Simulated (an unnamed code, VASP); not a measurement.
One calculation of Sn, two programs

```
Sn
1.0
    -2.80413    2.80533    1.50662
     2.80533   -2.80413    1.50662
     2.80364    2.80364   -1.50442
Sn
2
Cartesian
  5.6089 -0.0004 0.0022
  0.0001 2.8047 0.7544
```

Alike in both runs: task single point; functional PBEsol; k mesh 19 × 19 × 13; occupations fermi-dirac, width 0.1 eV; no spin polarisation.

```csv
,VASP,unnamed code
version,VASP 6.6.1,unnamed code
potentials or method,"VASP PAW PBE potentials, release 64 (Sn_d)","plane waves (420 eV) with PAW, scalar-relativistic"
plane-wave cutoff (eV),520,420
valence electrons in the cell,28,28
```

The unnamed code gave:

- pressure (GPa): 9.6
- traceless stress, the component that is largest in VASP (GPa): 0.48

Problem. What did VASP give for the same quantities?

Solution. Pressure (GPa): 9.5; traceless stress, the component that is largest in VASP (GPa): 0.48.

VASP's potentials were made for PBE, not for PBEsol, and the unnamed code warns of the same on its side. With one functional, cell and mesh, what is left measures potentials, basis and numerics.
